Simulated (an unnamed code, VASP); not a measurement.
**One calculation of AlRu, two programs**

The input INCAR:

```
PREC = Accurate ; ENCUT = 520
EDIFF = 1E-7 ; ISMEAR = 0
SIGMA = 0.15 ; LREAL = False
LASPH = True ; NELM = 80
ALGO = Fast ; ISIF = 2
LWAVE = False ; LCHARG = False
GGA = PS ; NBANDS = 16
```

Contents of KPOINTS:

```
regular mesh
0
Gamma
  16 16 16
```

Contents of POSCAR:

```
AlRu
1.0
    2.9916000000      0.0000000000      0.0000000000
    0.0000000000      2.9916000000      0.0000000000
    0.0000000000      0.0000000000      3.1411800000
Al Ru
1 1
Direct
    0.0000000000      0.0000000000      0.0000000000
    0.5000000000      0.5000000000      0.5000000000
```

Input for the unnamed code:

```yaml
crystal:
  lattice:
    - [2.9916, 0.0, 0.0]
    - [0.0, 2.9916, 0.0]
    - [0.0, 0.0, 3.14118]
  atoms:
    - { symbol: Al, position: [0.0, 0.0, 0.0] }
    - { symbol: Ru, position: [0.5, 0.5, 0.5] }
basis:
  ecutwfc: 420
kpoints:
  mp_grid: { grid: [16, 16, 16] }
hamiltonian:
  xc: pbesol
scf:
  occupations: { method: gaussian, width: 0.15 }
output:
  forces: true
  stress: true
  eigenvalues: true
```

Change from the starting cell: strain +0.000 along x and y, +0.050 along z, atoms carried along.

Alike in both runs: task single point; functional PBEsol; k mesh 16 × 16 × 16; occupations gaussian, width 0.15 eV; no spin polarisation.

```csv
,VASP,unnamed code
version,VASP 6.6.1,unnamed code
potentials or method,"VASP PAW PBE potentials, release 64 (Al, Ru_pv)","scalar-relativistic, plane waves, PAW"
plane-wave cutoff (eV),520,420
valence electrons in the cell,17,19
```

|  | VASP | unnamed code | unnamed code less VASP |
| --- | --- | --- | --- |
| gap on the k mesh at the Fermi level (eV) | none | none | - |
| pressure (GPa) | -12.0 | -12.0 | -0.03 |
| traceless stress, the component that is largest in VASP (GPa) | -4.58 | -4.57 | +0.008 |

VASP's potentials were made for PBE, not for PBEsol. A gap of «none» marks a metal or a gap that the smearing closes. VASP's potentials hold 17 valence electrons a cell and the unnamed code's 19, so a difference there can come from the potentials and not from the codes.

How long it took:

|  | unnamed code | VASP |
| --- | --- | --- |
| wall time | 6.7 s | not given |
| run on | 1 thread | 1 core |
| processor | Intel Xeon at 2.7 GHz | Intel Xeon 6975P-C (Granite Rapids) |
| launch command | `dft run input.yaml --threads 1 --pin off --max-ram 2560MiB --backend cpu --events-out ev --progress --plain --runs-dir out` | `mpirun -np 1 vasp_std > vasp.out` |

Each run was timed once on a shared host, so it is rough. A time includes anything else that the run computed. The unnamed code was a development build.
